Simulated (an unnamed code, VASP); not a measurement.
# Sc3Al in VASP and in the unnamed code

```xyz
4
Lattice="4.4283 0.0000 0.0000 0.0000 4.4283 0.0000 0.0000 0.0000 4.4283" Properties=species:S:1:pos:R:3 pbc="T T T"
Sc    2.2141    0.0000    2.2141
Sc    0.0000    2.2141    2.2141
Sc    2.2141    2.2141    0.0000
Al    0.0000    0.0000    0.0000
```

Alike in both runs: task relaxation of cell and atoms; functional LDA; k mesh 10 × 10 × 10; occupations gaussian, width 0.1 eV; no spin polarisation.

|  | VASP | unnamed code |
| --- | --- | --- |
| version | VASP 6.6.1 | unnamed code |
| potentials or method | VASP PAW LDA potentials, release 64 (Sc_sv, Al) | scalar-relativistic, plane waves, PAW |
| plane-wave cutoff (eV) | 600 | 420 |
| valence electrons in the cell | 36 | 36 |

VASP gave:

* gap on the k mesh at the Fermi level, each at its own relaxed structure (eV): none
* relaxed volume (Å³/atom): 20.12
* relaxed length of the cell vector where the two differ most in proportion (Å): 4.317

Which values does the unnamed code return?

gap on the k mesh at the Fermi level, each at its own relaxed structure (eV): none; relaxed volume (Å³/atom): 20.08; relaxed length of the cell vector where the two differ most in proportion (Å): 4.315.

LDA's correlation is that of Perdew and Zunger in VASP and of Perdew and Wang (1992) in the unnamed code. A gap of «none» marks a metal or a gap that the smearing closes.

How long it took:

- unnamed code: 29 s of wall time on 1 thread of an Intel Xeon Platinum 8175M (Skylake/Cascade Lake), started by `dft run input.yaml --threads 1 --pin off --max-ram 2560MiB --backend cpu --events-out ev --progress --plain --runs-dir out`.

Each run was timed once on a shared host, so it is rough. The unnamed code's time covers its whole relaxation, of 5 steps. The unnamed code was a development build.
